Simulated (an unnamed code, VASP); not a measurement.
## BP in VASP and in the unnamed code

File INCAR:

```
PREC     = Accurate       # precision mode
ENCUT    = 500            # plane-wave cutoff, eV
EDIFF    = 1E-6           # SCF threshold, eV
ISMEAR   = 1              # smearing method
SIGMA    = 0.01           # smearing width, eV
LREAL    = F              # projectors in reciprocal space
LASPH    = T              # aspherical terms in the spheres
NELM     = 120            # most SCF steps
ALGO     = Normal         # electronic algorithm
ISIF     = 2              # what is computed and relaxed
LWAVE    = F              # write WAVECAR
LCHARG   = F              # write CHGCAR
GGA      = PS             # functional
NBANDS   = 11             # bands
GGA_COMPAT= F
```

File KPOINTS:

```
regular mesh
0
Gamma
  12 12 12
```

The input POSCAR:

```
BP
1.0
    0.0000000000      2.2600546357      2.2600546357
    2.2600546357      0.0000000000      2.2600546357
    2.2600546357      2.2600546357      0.0000000000
B P
1 1
Direct
    0.0000000000      0.0000000000      0.0000000000
    0.7500000000      0.7500000000      0.7500000000
```

Input for the unnamed code:

```yaml
crystal:
  lattice:
    - [0.0, 2.2600546357, 2.2600546357]
    - [2.2600546357, 0.0, 2.2600546357]
    - [2.2600546357, 2.2600546357, 0.0]
  atoms:
    - { symbol: B, position: [0.0, 0.0, 0.0] }
    - { symbol: P, position: [0.75, 0.75, 0.75] }
basis:
  ecutwfc: 420
  ecutrho_ratio: 4
kpoints:
  mp_grid: { grid: [12, 12, 12] }
hamiltonian:
  xc: pbesol
scf:
  occupations: { method: cold, width: 0.01 }
  n_extra_bands: 32
output:
  forces: true
  stress: true
```

Alike in both runs: task single point; functional PBEsol; k mesh 12 × 12 × 12; no spin polarisation.

|  | VASP | unnamed code |
| --- | --- | --- |
| version | VASP 6.6.1 | unnamed code |
| potentials or method | VASP PAW PBE potentials, release 64 (B, P) | scalar-relativistic, plane waves, PAW |
| plane-wave cutoff (eV) | 500 | 420 |
| occupations | methfessel-paxton of order 1, width 0.01 eV | cold, width 0.01 eV |
| valence electrons in the cell | 8 | 8 |

|  | VASP | unnamed code | unnamed code less VASP |
| --- | --- | --- | --- |
| pressure (GPa) | 0.1 | 0.0 | -0.11 |

VASP's potentials were made for PBE, not for PBEsol.

Run times:

- unnamed code: 1.1 s of wall time on 4 threads (processor not recorded), started by `dft run input.yaml --threads 4 --pin off --max-ram 4096MiB --backend cpu --events-out ev --progress --plain --runs-dir out`.

Each time is that of a single run on a shared host, so it is rough. A time includes anything else that the run computed. The unnamed code was a development build. These times show the scale of the cost.
